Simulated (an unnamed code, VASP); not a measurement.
## PtF2: VASP beside the unnamed code

```
Pt F
1.0
     2.86199   -3.23702    0.00000
     2.86199    3.23702    0.00000
     0.00000    0.00000    3.12152
Pt F
1 2
Direct
  0.50000 0.50000 0.16041
  0.72418 0.72418 0.66041
  0.27582 0.27582 0.66041
```

Alike in both runs: functional PBE; k mesh 6 × 6 × 4; occupations gaussian, width 0.1 eV; no spin polarisation.

The unnamed code relaxed the structure, and its values are those at the end. VASP's run is a single point on that final structure, the one shown.

|  | VASP | unnamed code |
| --- | --- | --- |
| version | VASP 6.6.1 | unnamed code |
| potentials or method | VASP PAW PBE potentials, release 64 (Pt_sv_GW, F), cutoff 600 eV | scalar-relativistic, plane waves, PAW |
| valence electrons in the cell | 32 | 32 |

```tsv
	VASP	unnamed code	unnamed code less VASP
gap on the k mesh at the Fermi level (eV)	1.18	1.21	+0.025
least direct gap on the mesh (eV)	1.30	1.33	+0.030
pressure (GPa)	0.0	0.1	+0.14
rms of the force components (eV/Å)	0.033	0.003	-0.0300
```

With one functional, cell and mesh, what is left measures potentials, basis and numerics.

The k mesh is coarse, so the values compare programs but aren't converged. Spin-orbit coupling is off throughout.

Run times:

|  | VASP | unnamed code |
| --- | --- | --- |
| wall time | not given | 51 s |
| run on | 1 core | 1 thread |
| processor | Intel Xeon Platinum 8488C (Sapphire Rapids) | AMD EPYC 9R14 (Zen 4) |
| launch command | `mpirun -np 1 vasp_std > vasp.out` | `dft run input.yaml --threads 1 --pin off --max-ram 2560MiB --backend cpu --events-out ev --progress --plain --runs-dir out` |

Each run was timed once on a host shared with other jobs, which can slow it. The unnamed code's time covers its whole relaxation, of 31 steps. The unnamed code was a development build.
